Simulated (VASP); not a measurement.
# Co (Im-3m) in VASP: further runs

The runs below take Co through single point, relaxation of cell and atoms, with PBEsol.

Program: VASP 6.6.1. These are calculated values, not measurements. Logs are shortened: lines on timing, memory, paths and dates and some standing lists are left out, and cuts for length are marked.

## Step 1: The cell of the first run

Symmetry: Im-3m, No. 229, cubic system. The conventional cell has a = 2.726 Å, b = 2.726 Å, c = 2.726 Å, α = 90.00°, β = 90.00°, γ = 90.00°. Within 3.1 Å of Co (site symmetry m-3m) lie 14 Co at 2.36 to 2.73 Å.

## Step 2: Single point, PBEsol

The input, INCAR:

```
SYSTEM = Co
PREC     = Accurate       ! precision mode
ENCUT    = 520            ! plane-wave cutoff, eV
EDIFF    = 1E-6           ! SCF threshold, eV
ISMEAR   = -1             ! smearing method
SIGMA    = 0.1            ! smearing width, eV
LREAL    = .False.        ! projectors in reciprocal space
LASPH    = .True.         ! aspherical terms in the spheres
NELM     = 100            ! most SCF steps
ALGO     = Normal         ! electronic algorithm
ISIF     = 2              ! what is computed and relaxed
LWAVE    = .False.        ! write WAVECAR
LCHARG   = .True.         ! write CHGCAR
GGA      = PS             ! functional
LELF     = .True.         ! ELF
LVHAR    = .True.       
NBANDS   = 10             ! bands
```

The input, KPOINTS:

```
Automatic mesh
0
Gamma
  16 16 16
  0 0 0
```

The input, POSCAR:

```
Co
1.0
   -1.3632266510      1.3632266510      1.3632266510
    1.3632266510     -1.3632266510      1.3632266510
    1.3632266510      1.3632266510     -1.3632266510
Co
1
Direct
    0.0000000000      0.0000000000      0.0000000000
```

Potentials or basis: VASP PAW PBE potentials, release 64 (Co).

On the command line:

```sh
> cat potpaw_PBE.64/Co/POTCAR > POTCAR
> mpirun -np 1 vasp_std > vasp.out
```

OUTCAR:

```text
SYSTEM = Co
   PREC = Accurate
   ENCUT = 520
   EDIFF = 1E-6
   ISMEAR = -1
   LREAL = .False.
   LASPH = .True.
   NELM = 100
   ISIF = 2
   GGA = PS

 ion  position               nearest neighbor table
   1  0.000  0.000  0.000-

  LATTYP: Found a body centered cubic cell.
 ALAT       =     2.7264533020

  Lattice vectors:

 A1 = (  -1.3632266510,   1.3632266510,   1.3632266510)
 A2 = (   1.3632266510,  -1.3632266510,   1.3632266510)
 A3 = (   1.3632266510,   1.3632266510,  -1.3632266510)

Analysis of symmetry for initial positions (statically):
=====================================================================
 Subroutine PRICEL returns:
 Original cell was already a primitive cell.

 Routine SETGRP: Setting up the symmetry group for a
 body centered cubic supercell.

 Subroutine GETGRP returns: Found 48 space group operations
 (whereof 48 operations were pure point group operations)
 out of a pool of 48 trial point group operations.

The static configuration has the point symmetry O_h .

Analysis of symmetry for dynamics (positions and initial velocities):
=====================================================================
 Subroutine PRICEL returns:
 Original cell was already a primitive cell.

 Routine SETGRP: Setting up the symmetry group for a
 body centered cubic supercell.

 Subroutine GETGRP returns: Found 48 space group operations
 (whereof 48 operations were pure point group operations)
 out of a pool of 48 trial point group operations.

The dynamic configuration has the point symmetry O_h .

 Subroutine INISYM returns: Found 48 space group operations
 (whereof 48 operations are pure point group operations),
 and found     1 'primitive' translations

----------------------------------------------------------------------------------------

                                     Primitive cell

  volume of cell :      10.1336

  direct lattice vectors                    reciprocal lattice vectors
    -1.363226651  1.363226651  1.363226651     0.000000000  0.366776867  0.366776867
     1.363226651 -1.363226651  1.363226651     0.366776867  0.000000000  0.366776867
     1.363226651  1.363226651 -1.363226651     0.366776867  0.366776867  0.000000000

  length of vectors
     2.361177822  2.361177822  2.361177822     0.518700820  0.518700820  0.518700820

  position of ions in fractional coordinates (direct lattice)
     0.000000000  0.000000000  0.000000000
[... 79 lines left out ...]
   NSW    =      0    number of steps for IOM
   IBRION =     -1    ionic relax: 0-MD 1-quasi-New 2-CG
   NFREE  =      0    steps in history (QN), initial steepest desc. (CG)
   ISIF   =      2    stress and relaxation
   ISYM   =      2    0-nonsym 1-usesym 2-fastsym
   POTIM  = 0.5000    time-step for ionic-motion
   TEBEG  =    0.0;   TEEND  =   0.0 temperature during run
   PSTRESS=    0.0 pullay stress
   NELECT =       9.0000    total number of electrons
   NUPDOWN=      -1.0000    fix difference up-down
   EMIN   =  10.00;   EMAX   =-10.00  energy-range for DOS
   EFERMI =   0.00;   METHOD = LEGACY
   ISMEAR =    -1;   SIGMA  =   0.10  broadening in eV -4-tet -1-fermi 0-gaus
   EFERMI_NEDOS =   21; number of points for ismear=-14 and -15
   IALGO  =     38    algorithm
   IMIX   =      4    mixing-type and parameters
     AMIX     =   0.40;   BMIX     =  1.00
     AMIX_MAG =   1.60;   BMIX_MAG =  1.00
  volume/ion in A,a.u.               =      10.13        68.38
  Fermi-wavevector in a.u.,A,eV,Ry     =   1.573624  2.973718 33.691999  2.476292
  Thomas-Fermi vector in A             =   2.674880
   LORBIT       =      0    0 simple, 1 ext, 2 COOP (PROOUT), +10 PAW based schemes
   GGA     = PS    functional components
   LHFCALC =     F    Hartree Fock is set to
   AEXX    =    0.0000 exact exchange contribution
   IVDW    =     0    specifies the selected vdW correction
   LEPSILON=     F    determine dielectric tensor
   LRPA    =     F    only Hartree local field effects (RPA)
 non-spin polarized calculation
  energy-cutoff  :      520.00
  volume of cell :       10.13
 maximum number of plane-waves:       285
 NGX is ok and might be reduce to    18
   NGX =  9   NGY =  9   NGZ =  9

 number of electron       8.9999997 magnetization

 Free energy of the ion-electron system (eV)
  ---------------------------------------------------
  ext. energy  EPLUGINS =         0.00000000
  ---------------------------------------------------
  free energy    TOTEN  =        -7.38549277 eV

  energy without entropy =       -7.27756103  energy(sigma->0) =       -7.33152690

 E-fermi :  10.9510     XC(G=0): -14.0002

 val. band max:       10.9508624549   @ k =   0.2500   0.1875   0.0000
 cond. band min:      10.9655684232   @ k =   0.3125   0.1250   0.0000
 fundamental gap:      0.0147059682
 Fermi energy:        10.9509940004

 k-point     1 :       0.0000    0.0000    0.0000
  band No.  band energies     occupation
      1       1.7197      2.00000
      2       9.0005      2.00000
      3       9.0005      2.00000
      4       9.0005      2.00000
      5      10.6569      1.89964
      6      10.6569      1.89964
      7      37.3870      0.00000
      8      37.3870      0.00000
      9      37.3870      0.00000
     10      43.3522      0.00000
[... 287 lines left out ...]
 k-point    24 :       0.2500    0.1875    0.0000
  band No.  band energies     occupation
      1       6.3305      2.00000
      2       8.0100      2.00000
      3       8.4322      2.00000
      4      10.3857      1.99301
      5      10.9509      1.00066
      6      12.4428      0.00000
      7      24.0349      0.00000
      8      26.2459      0.00000
      9      32.6977      0.00000
     10      38.6432      0.00000

 [... further k-points ...]

------------------------ aborting loop because EDIFF is reached ----------------------------------------

  FORCE on cell =-STRESS in cart. coord.  units (eV):
  Direction    XX          YY          ZZ          XY          YZ          ZX
  --------------------------------------------------------------------------------------
  -------------------------------------------------------------------------------------
  Total       -0.0623769     -0.0623769     -0.0623769      0.0000000     -0.0000000      0.0000000
  in kB       -9.8621252     -9.8621252     -9.8621252      0.0000000     -0.0000000      0.0000000
  external PRESSURE =      -9.8621252 kB  Pullay stress =       0.0000000 kB

 VOLUME and BASIS-vectors are now :
 -----------------------------------------------------------------------------
  energy-cutoff  :      520.00
  volume of cell :       10.13
      direct lattice vectors                 reciprocal lattice vectors
    -1.363226651  1.363226651  1.363226651     0.000000000  0.366776867  0.366776867
     1.363226651 -1.363226651  1.363226651     0.366776867  0.000000000  0.366776867
     1.363226651  1.363226651 -1.363226651     0.366776867  0.366776867  0.000000000

 POSITION                                       TOTAL-FORCE (eV/Angst)
 -----------------------------------------------------------------------------------
      0.00000      0.00000      0.00000         0.000000     -0.000000     -0.000000
 -----------------------------------------------------------------------------------
    total drift:                                0.000000     -0.000000      0.000000

  FREE ENERGIE OF THE ION-ELECTRON SYSTEM (eV)
  ---------------------------------------------------
  free  energy   TOTEN  =        -7.3854927702 eV

  energy  without entropy=       -7.2775610284  energy(sigma->0) =       -7.33152690
```

OSZICAR:

```text
N       E                     dE             d eps       ncg     rms          rms(c)
DAV:   1     0.218332647323E+02    0.21833E+02   -0.41245E+03  2958   0.107E+03
DAV:   2    -0.803195584711E+01   -0.29865E+02   -0.28634E+02  2968   0.155E+02
DAV:   3    -0.872135149016E+01   -0.68940E+00   -0.68029E+00  3218   0.291E+01
DAV:   4    -0.872921345997E+01   -0.78620E-02   -0.78581E-02  3256   0.281E+00
DAV:   5    -0.872944063701E+01   -0.22718E-03   -0.22717E-03  3460   0.449E-01    0.114E+01
DAV:   6    -0.757910387891E+01    0.11503E+01   -0.13470E+01  3148   0.559E+01    0.322E+00
DAV:   7    -0.740847857796E+01    0.17063E+00   -0.13736E+00  3188   0.170E+01    0.153E+00
DAV:   8    -0.738828085779E+01    0.20198E-01   -0.29782E-02  4280   0.181E+00    0.452E-01
DAV:   9    -0.738548242007E+01    0.27984E-02   -0.12982E-03  3834   0.339E-01    0.534E-02
DAV:  10    -0.738549115298E+01   -0.87329E-05   -0.11602E-05  4240   0.256E-02    0.229E-02
DAV:  11    -0.738549259907E+01   -0.14461E-05   -0.21406E-06  1920   0.108E-02    0.291E-03
DAV:  12    -0.738549277023E+01   -0.17116E-06   -0.82078E-08  1594   0.362E-03
   1 F= -.73854928E+01 E0= -.73315269E+01  d E =-.107932E+00
```

Run time: 16 s. Hardware: 1 thread of AMD EPYC 7R43 (Zen 3), shared host; peak memory 0.09 GiB.

What came out:

```yaml
Free_energy: -7.3855 eV
Pressure: -1.0 GPa
```

Levels at points of the mesh, in eV from the Fermi level:
| k point | band 2 | band 3 | band 4 | band 5 | band 6 | band 7 | band 8 | band 9 |
| --- | --- | --- | --- | --- | --- | --- | --- | --- |
| (0.00, 0.00, 0.00) | -1.95 | -1.95 | -1.95 | -0.29 | -0.29 | 26.44 | 26.44 | 26.44 |
| (0.50, 0.00, 0.00) | -3.15 | -0.33 | -0.07 | 0.34 | 0.95 | 8.07 | 19.48 | 21.64 |
| (0.50, 0.50, 0.50) | -4.58 | 0.66 | 0.66 | 0.66 | 10.52 | 10.52 | 10.52 | 16.90 |

Caveat: the PAW data sets were made with another functional, which shifts forces and pressure a little; the run has no spin polarisation.

[end of part 1 of 2]
